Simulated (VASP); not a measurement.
# Pd in VASP: relaxation of the atoms with PBE+D3(BJ)

Aim: the relaxation of the atoms of Pd with PBE+D3(BJ).

Program: VASP 6.6.1. These are calculated values, not measurements. Logs are shortened: lines on timing, memory, paths and dates and some standing lists are left out, and cuts for length are marked.

### Step 1. The cell of the first run

The cell holds a slab with vacuum, 16 atoms: a = 5.500 Å, b = 5.500 Å, c = 21.834 Å, α = 90.00°, β = 90.00°, γ = 90.00°.

### Step 2. Relaxation of the atoms, PBE+D3(BJ)

File INCAR:

```
SYSTEM = Pd
PREC = Accurate
ENCUT = 520
EDIFF = 1E-7
ISMEAR = 0
SIGMA = 0.1
LREAL = Auto
LASPH = .True.
NELM = 100
ALGO = Normal
ISIF = 2
LWAVE = .False.
LCHARG = .False.
LDIPOL = .True.
IDIPOL = 3
DIPOL = 0.5 0.5 0.500
GGA = PE
IVDW = 12
IBRION = 2
NSW = 90
EDIFFG = -0.03
LUSENCCL = .False.
```

File KPOINTS:

```
Automatic mesh
0
Gamma
  4 4 1
  0 0 0
```

File POSCAR:

```
Pd
1.0
    5.5001966168      0.0000000000      0.0000000000
    0.0000000000      5.5001966168      0.0000000000
    0.0000000000      0.0000000000     21.8338394884
Pd
16
Selective dynamics
Direct
    0.2500000000      0.2500000000      0.3664037195  F F F
    0.2500000000      0.7500000000      0.3664037195  F F F
    0.7500000000      0.2500000000      0.3664037195  F F F
    0.7500000000      0.7500000000      0.3664037195  F F F
    0.5000000000      0.5000000000      0.4554679065  F F F
    0.5000000000      0.0000000000      0.4554679065  F F F
    0.0000000000      0.5000000000      0.4554679065  F F F
    0.0000000000      0.0000000000      0.4554679065  F F F
    0.7500000000      0.7500000000      0.5445320935  T T T
    0.7500000000      0.2500000000      0.5445320935  T T T
    0.2500000000      0.7500000000      0.5445320935  T T T
    0.2500000000      0.2500000000      0.5445320935  T T T
    0.0000000000      0.0000000000      0.6335962805  T T T
    0.0000000000      0.5000000000      0.6335962805  T T T
    0.5000000000      0.0000000000      0.6335962805  T T T
    0.5000000000      0.5000000000      0.6335962805  T T T
```

Potentials or basis: VASP PAW PBE potentials, release 64 (Pd).

Run with:

```console
$ cat potpaw_PBE.64/Pd/POTCAR > POTCAR
$ mpirun -np 1 vasp_std > vasp.out
```

OUTCAR:

```text
SYSTEM = Pd
   PREC = Accurate
   ENCUT = 520
   EDIFF = 1E-7
   ISMEAR = 0
   LREAL = Auto
   LASPH = .True.
   NELM = 100
   ISIF = 2
   GGA = PE
   IVDW = 12
   IBRION = 2
   NSW = 90
   EDIFFG = -0.03
 IVDW          = 12

 ion  position               nearest neighbor table
   1  0.250  0.250  0.366-   2 2.75   3 2.75   2 2.75   3 2.75   7 2.75   8 2.75   5 2.75   6 2.75

   2  0.250  0.750  0.366-   1 2.75   4 2.75   1 2.75   4 2.75   7 2.75   8 2.75   5 2.75   6 2.75

   3  0.750  0.250  0.366-   1 2.75   4 2.75   4 2.75   1 2.75   7 2.75   8 2.75   5 2.75   6 2.75
[... 33 lines left out ...]
 A1 = (   5.5001966168,   0.0000000000,   0.0000000000)
 A2 = (   0.0000000000,   5.5001966168,   0.0000000000)
 A3 = (   0.0000000000,   0.0000000000,  21.8338394884)

Analysis of symmetry for initial positions (statically):
=====================================================================
 Subroutine PRICEL returns following result:

  LATTYP: Found a simple tetragonal cell.
 ALAT       =     2.7500983084
 C/A-ratio  =     7.9392941779
[... 12 lines left out ...]
 Subroutine GETGRP returns: Found 16 space group operations
 (whereof  8 operations were pure point group operations)
 out of a pool of 16 trial point group operations.

The static configuration has the point symmetry C_4v.
 The point group associated with its full space group is D_4h.

Analysis of symmetry for dynamics (positions and initial velocities):
=====================================================================
 Subroutine PRICEL returns following result:

  LATTYP: Found a simple tetragonal cell.
 ALAT       =     2.7500983084
 C/A-ratio  =     7.9392941779
[... 12 lines left out ...]
 Subroutine GETGRP returns: Found 16 space group operations
 (whereof  8 operations were pure point group operations)
 out of a pool of 16 trial point group operations.

The dynamic configuration has the point symmetry C_4v.
 The point group associated with its full space group is D_4h.

Analysis of constrained symmetry for selective dynamics:
=====================================================================
 Subroutine PRICEL returns following result:

  LATTYP: Found a simple tetragonal cell.
 ALAT       =     2.7500983084
 C/A-ratio  =     7.9392941779
[... 12 lines left out ...]
 Subroutine GETGRP returns: Found  8 space group operations
 (whereof  8 operations were pure point group operations)
 out of a pool of 16 trial point group operations.

The constrained configuration has the point symmetry C_4v.

[... 98 lines left out ...]
   ISMEAR =     0;   SIGMA  =   0.10  broadening in eV -4-tet -1-fermi 0-gaus
   EFERMI_NEDOS =   21; number of points for ismear=-14 and -15
   IALGO  =     38    algorithm
   IMIX   =      4    mixing-type and parameters
     AMIX     =   0.40;   BMIX     =  1.00
     AMIX_MAG =   1.60;   BMIX_MAG =  1.00
  volume/ion in A,a.u.               =      41.28       278.59
  Fermi-wavevector in a.u.,A,eV,Ry     =   1.020515  1.928493 14.169794  1.041450
  Thomas-Fermi vector in A             =   2.154089
   LORBIT       =      0    0 simple, 1 ext, 2 COOP (PROOUT), +10 PAW based schemes
   GGA     = PE    functional components
   LHFCALC =     F    Hartree Fock is set to
   AEXX    =    0.0000 exact exchange contribution
   IVDW    =    12    specifies the selected vdW correction
   LEPSILON=     F    determine dielectric tensor
   LRPA    =     F    only Hartree local field effects (RPA)
 conjugate gradient relaxation of ions
 non-spin polarized calculation
 Gauss-broadening in eV      SIGMA  =   0.10
  energy-cutoff  :      520.00
  volume of cell :      660.52
 maximum number of plane-waves:     17810
 NGX is ok and might be reduce to    42

 dipolmoment           0.000000      0.000000     -0.000004 electrons x Angstroem

 number of electron     160.0000089 magnetization

 dipolmoment           0.000000      0.000000      0.000004 electrons x Angstroem

 Free energy of the ion-electron system (eV)
  ---------------------------------------------------
  ext. energy  EPLUGINS =         0.00000000
  ---------------------------------------------------
  free energy    TOTEN  =       -77.67068816 eV

  energy without entropy =      -77.44897510  energy(sigma->0) =      -77.55983163

 E-fermi :   0.1724     XC(G=0):  -5.5517

 val. band max:        0.1642956188   @ k =   0.5000   0.2500   0.0000
 cond. band min:       0.1822324790   @ k =   0.0000   0.0000   0.0000
 fundamental gap:      0.0179368602
 Fermi energy:         0.1723735746

 k-point     1 :       0.0000    0.0000    0.0000
  band No.  band energies     occupation
      1      -6.3368      2.00000
      2      -5.0461      2.00000
      3      -4.8141      2.00000
      4      -4.8141      2.00000
      5      -4.7234      2.00000
      6      -4.7234      2.00000
[... 559 lines left out ...]
     91       2.7826      0.00000
     92       2.7826      0.00000
 [bands above 92 left out]

------------------------ aborting loop because EDIFF is reached ----------------------------------------

 vacuum level on the upper side and lower side of the slab       (xc-potential included)        -0.068        -0.068

 Edisp (eV)   -7.58896

 E8    (eV) :    -3.4928

  FORCE on cell =-STRESS in cart. coord.  units (eV):
  Direction    XX          YY          ZZ          XY          YZ          ZX
  --------------------------------------------------------------------------------------
  -------------------------------------------------------------------------------------
  Total      -8.75158    -8.75158    -0.42756     0.00000     0.00000     0.00000
  in kB     -21.22807   -21.22807    -1.03711     0.00000     0.00000     0.00000
  external pressure =      -14.50 kB  Pullay stress =        0.00 kB

 VOLUME and BASIS-vectors are now :
 -----------------------------------------------------------------------------
  energy-cutoff  :      520.00
  volume of cell :      660.52
      direct lattice vectors                 reciprocal lattice vectors
     5.500196617  0.000000000  0.000000000     0.181811682  0.000000000  0.000000000
     0.000000000  5.500196617  0.000000000     0.000000000  0.181811682  0.000000000
     0.000000000  0.000000000 21.833839488     0.000000000  0.000000000  0.045800465

 POSITION                                       TOTAL-FORCE (eV/Angst)
 -----------------------------------------------------------------------------------
      1.37505      1.37505      8.00000         0.000000     -0.000000      0.015794
      1.37505      4.12515      8.00000        -0.000000     -0.000000      0.015794
      4.12515      1.37505      8.00000         0.000000     -0.000000      0.015794
      4.12515      4.12515      8.00000        -0.000000      0.000000      0.015794
      2.75010      2.75010      9.94461         0.000000      0.000000     -0.017409
      2.75010      0.00000      9.94461         0.000000     -0.000000     -0.017409
[... 8 lines left out ...]
      2.75010      0.00000     13.83384         0.000000      0.000000     -0.017428
      2.75010      2.75010     13.83384         0.000000      0.000000     -0.017428
 -----------------------------------------------------------------------------------
    total drift:                                0.000000      0.000000     -0.042634

  FREE ENERGIE OF THE ION-ELECTRON SYSTEM (eV)
  ---------------------------------------------------
  free  energy   TOTEN  =       -85.2596498180 eV

  energy  without entropy=      -85.0379367540  energy(sigma->0) =      -85.14879329

 reached required accuracy - stopping structural energy minimisation

 vacuum level on the upper side and lower side of the slab         5.296         5.297
```

OSZICAR:

```text
N       E                     dE             d eps       ncg     rms          rms(c)
DAV:   1     0.105765761284E+04    0.10577E+04   -0.72676E+04  1160   0.144E+03
DAV:   2    -0.229609894071E+02   -0.10806E+04   -0.10060E+04  1312   0.308E+02
DAV:   3    -0.798290204394E+02   -0.56868E+02   -0.50679E+02  1368   0.646E+01
[... 20 lines left out ...]
DAV:  24    -0.776706778416E+02   -0.28418E-04   -0.16931E-06   952   0.141E-03    0.766E-04
DAV:  25    -0.776706848199E+02   -0.69782E-05   -0.26000E-07   816   0.757E-04    0.277E-04
DAV:  26    -0.776706876540E+02   -0.28341E-05   -0.14332E-07   784   0.392E-04    0.102E-04
DAV:  27    -0.776706880887E+02   -0.43472E-06   -0.16399E-08   704   0.179E-04    0.515E-05
DAV:  28    -0.776706881596E+02   -0.70911E-07   -0.48802E-09   656   0.945E-05
   1 F= -.85259650E+02 E0= -.85148793E+02  d E =-.852596E+02
```

Wall time 75 s (1 × NVIDIA H100 80GB with 1 thread of Intel Xeon Platinum 8481C at 2.70GHz (Sapphire Rapids), shared host); peak memory 1.6 GiB.

Results:

```
Free energy                : -85.2596 eV
Band gap on the k mesh     : zero (bands 80 and 81 overlap by 0.31 eV)
Dispersion energy per atom : -0.474 eV
```

Final structure:
```cif
data_structure
_symmetry_space_group_name_H-M 'P 1'
_symmetry_Int_Tables_number 1
_cell_length_a 5.5002
_cell_length_b 5.5002
_cell_length_c 21.8338
_cell_angle_alpha 90.000
_cell_angle_beta 90.000
_cell_angle_gamma 90.000
_cell_volume 660.52
loop_
_atom_site_label
_atom_site_type_symbol
_atom_site_fract_x
_atom_site_fract_y
_atom_site_fract_z
_atom_site_occupancy
Pd1 Pd 0.25000 0.25000 0.36640 1
Pd2 Pd 0.25000 0.75000 0.36640 1
Pd3 Pd 0.75000 0.25000 0.36640 1
Pd4 Pd 0.75000 0.75000 0.36640 1
Pd5 Pd 0.50000 0.50000 0.45547 1
Pd6 Pd 0.50000 0.00000 0.45547 1
Pd7 Pd 0.00000 0.50000 0.45547 1
Pd8 Pd 0.00000 0.00000 0.45547 1
Pd9 Pd 0.75000 0.75000 0.54453 1
Pd10 Pd 0.75000 0.25000 0.54453 1
Pd11 Pd 0.25000 0.75000 0.54453 1
Pd12 Pd 0.25000 0.25000 0.54453 1
Pd13 Pd 0.00000 0.00000 0.63360 1
Pd14 Pd 0.00000 0.50000 0.63360 1
Pd15 Pd 0.50000 0.00000 0.63360 1
Pd16 Pd 0.50000 0.50000 0.63360 1
```

Levels at points of the mesh, in eV from the Fermi level:
```
           k point  band 76  band 77  band 78  band 79  band 80  band 81  band 82  band 83  band 84  band 85
(0.00, 0.00, 0.00)    -0.11     0.01     0.12     0.12     0.30     0.30     0.66     0.66     1.18     1.84
(0.50, 0.00, 0.00)    -0.31    -0.02    -0.02     0.04     0.04     0.04     0.04     0.06     0.06     0.82
(0.50, 0.50, 0.00)    -0.73    -0.48    -0.48    -0.48    -0.48     0.03     0.03     0.03     0.03     0.77
```

Caveat: the relaxation stopped at its first step, so nothing moved.
